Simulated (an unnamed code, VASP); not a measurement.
# One calculation of Zr7Ge, two programs

Contents of INCAR:

```
SYSTEM = Zr7Ge
PREC = Accurate
ENCUT = 500
EDIFF = 1E-7
ISMEAR = 0
SIGMA = 0.1
LREAL = .FALSE.
LASPH = .TRUE.
NELM = 120
ALGO = Normal
ISIF = 3
LWAVE = .FALSE.
LCHARG = .FALSE.
GGA = PE
IBRION = 2
NSW = 100
EDIFFG = -0.01
GGA_COMPAT = .FALSE.
NELMIN = 4
```

File KPOINTS:

```
regular mesh
0
G
  6 6 6
  0 0 0
```

The input POSCAR:

```
Zr7Ge
1.0
   -3.5216743672      3.5216743672      3.5216743672
    3.5216743672     -3.5216743672      3.5216743672
    3.5216743672      3.5216743672     -3.5216743672
Zr Ge
7 1
Direct
    0.0000000000      0.5000000000      0.5000000000
    0.5000000000      0.5000000000      0.0000000000
    0.5000000000      0.0000000000      0.5000000000
    0.0000000000      0.0000000000      0.5000000000
    0.0000000000      0.5000000000      0.0000000000
    0.5000000000      0.0000000000      0.0000000000
    0.5000000000      0.5000000000      0.5000000000
    0.0000000000      0.0000000000      0.0000000000
```

Input for the unnamed code:

```yaml
crystal:
  lattice:
    - [-3.5216743672, 3.5216743672, 3.5216743672]
    - [3.5216743672, -3.5216743672, 3.5216743672]
    - [3.5216743672, 3.5216743672, -3.5216743672]
  atoms:
    - { symbol: Zr, position: [0.0, 0.5, 0.5] }
    - { symbol: Zr, position: [0.5, 0.5, 0.0] }
    - { symbol: Zr, position: [0.5, 0.0, 0.5] }
    - { symbol: Zr, position: [0.0, 0.0, 0.5] }
    - { symbol: Zr, position: [0.0, 0.5, 0.0] }
    - { symbol: Zr, position: [0.5, 0.0, 0.0] }
    - { symbol: Zr, position: [0.5, 0.5, 0.5] }
    - { symbol: Ge, position: [0.0, 0.0, 0.0] }
basis:
  ecutwfc: 420
kpoints:
  mp_grid: { grid: [6, 6, 6] }
hamiltonian:
  xc: pbe
scf:
  occupations: { method: gaussian, width: 0.1 }
output:
  forces: true
  stress: true
  eigenvalues: true
relax:
  adjacent_minimum: "off"
  f_tol: 0.01
  max_steps: 80
  cell: { stress_tol: 0.05 }
```

Change from the starting cell: species swapped into the Fe7Co type (Im-3m, No. 229).

Alike in both runs: task relaxation of cell and atoms; functional PBE; k mesh 6 × 6 × 6; occupations gaussian, width 0.1 eV; no spin polarisation.

|  | VASP | unnamed code |
| --- | --- | --- |
| version | VASP 6.6.1 | unnamed code |
| potentials or method | VASP PAW PBE potentials, release 64 (Zr_sv, Ge_d) | scalar-relativistic, plane waves, PAW |
| plane-wave cutoff (eV) | 500 | 420 |
| valence electrons in the cell | 98 | 98 |

The unnamed code gave:

* gap on the k mesh at the Fermi level, each at its own relaxed structure (eV): none
* relaxed volume (Å³/atom): 21.81
* relaxed length of the cell vector where the two differ most in proportion (Å): 6.097

Problem. Which values does VASP return?

Solution. gap on the k mesh at the Fermi level, each at its own relaxed structure (eV): none; relaxed volume (Å³/atom): 21.84; relaxed length of the cell vector where the two differ most in proportion (Å): 6.100.

A gap of «none» marks a metal or a gap that the smearing closes.

Noted on VASP's run: the relaxation stopped at its first step, so nothing moved.

How long it took:

- unnamed code: 45 s of wall time on 1 thread of an Arm Neoverse V1, started by `dft run input.yaml --threads 1 --pin off --max-ram 2560MiB --backend cpu --events-out ev --progress --plain --runs-dir out`.

Each run was timed once on a shared host, so it is rough. The unnamed code's time covers its whole relaxation, of 4 steps. The unnamed code was a development build. These times show the scale of the cost.
